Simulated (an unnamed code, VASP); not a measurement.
Ag2Sb3 in VASP and in the unnamed code

```xyz
5
Lattice="4.4654 0.0000 0.0000 -2.2327 3.8672 0.0000 0.0000 0.0000 6.9475" Properties=species:S:1:pos:R:3 pbc="T T T"
Ag    0.0000    2.5781    1.7021
Ag    2.2327    1.2891    5.2453
Sb    0.0000    0.0000    0.0000
Sb    0.0000    2.5781    4.4811
Sb    2.2327    1.2891    2.4663
```

Alike in both runs: task relaxation of cell and atoms; functional PBE; k mesh 6 × 6 × 4; occupations gaussian, width 0.1 eV; no spin polarisation.

```csv
,VASP,unnamed code
version,VASP 6.6.1,unnamed code
potentials or method,"VASP PAW PBE potentials, release 64 (Ag, Sb)","scalar-relativistic, plane waves, PAW"
plane-wave cutoff (eV),500,420
valence electrons in the cell,37,83
```

|  | VASP | unnamed code | unnamed code less VASP |
| --- | --- | --- | --- |
| gap on the k mesh at the Fermi level, each at its own relaxed structure (eV) | none | none | - |
| relaxed volume (Å³/atom) | 25.74 | 25.80 | +0.059 |
| relaxed length of the cell vector where the two differ most in proportion (Å) | 6.875 | 6.854 | -0.0212 |

A gap of «none» marks a metal or a gap that the smearing closes. VASP's potentials hold 37 valence electrons a cell and the unnamed code's 83, so a difference there can come from the potentials and not from the codes.

Spin-orbit coupling is off throughout.

Cost of the runs:

- unnamed code: 62 s of wall time on 1 thread of an Arm Neoverse V1, started by `dft run input.yaml --threads 1 --pin off --max-ram 2560MiB --backend cpu --events-out ev --progress --plain --runs-dir out`.

Each run was timed once on a shared host, so it is rough. The unnamed code's time covers its whole relaxation, of 6 steps. The unnamed code was a development build.
